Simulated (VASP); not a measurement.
A run of VASP 6.6.1:

File INCAR:

```
SYSTEM = ZrO2
ALGO     = Normal         ! electronic algorithm
EDIFF    = 1E-7           ! SCF threshold, eV
EDIFFG   = -0.01          ! ionic threshold
ENCUT    = 600            ! plane-wave cutoff, eV
GGA      = PE             ! functional
GGA_COMPAT= .FALSE.      
IBRION   = 2              ! ionic algorithm
ISIF     = 3              ! what is computed and relaxed
ISMEAR   = -1             ! smearing method
IVDW     = 12             ! dispersion correction
LASPH    = .TRUE.         ! aspherical terms in the spheres
LCHARG   = .FALSE.        ! write CHGCAR
LREAL    = .FALSE.        ! projectors in reciprocal space
LWAVE    = .FALSE.        ! write WAVECAR
NELM     = 120            ! most SCF steps
NELMIN   = 4            
NSW      = 60             ! ionic steps
PREC     = Accurate       ! precision mode
SIGMA    = 0.05           ! smearing width, eV
```

File KPOINTS:

```
k-points
0
G
  9 9 9
  0 0 0
```

POSCAR

```
ZrO2
1.0
    0.0000000000      2.5450727058      2.5450727058
    2.5450727058      0.0000000000      2.5450727058
    2.5450727058      2.5450727058      0.0000000000
Zr O
1 2
Direct
    0.0000000000      0.0000000000      0.0000000000
    0.7500000000      0.7500000000      0.7500000000
    0.2500000000      0.2500000000      0.2500000000
```

Potentials or basis: VASP PAW PBE potentials, release 64 (Zr_sv, O).

Command:

```bash
$ cat potpaw_PBE.64/Zr_sv/POTCAR potpaw_PBE.64/O/POTCAR > POTCAR
$ mpirun -np 1 vasp_std > vasp.out
```

Hardware: 1 thread of Intel Xeon 8259CL (shared host).

Q: How long does it take, and how much memory?

A: It took 59 s on 1 thread of Intel Xeon 8259CL, on a shared host, peak memory 0.2 GiB. Counts: scf iterations 32, k points 35, ion steps 3.
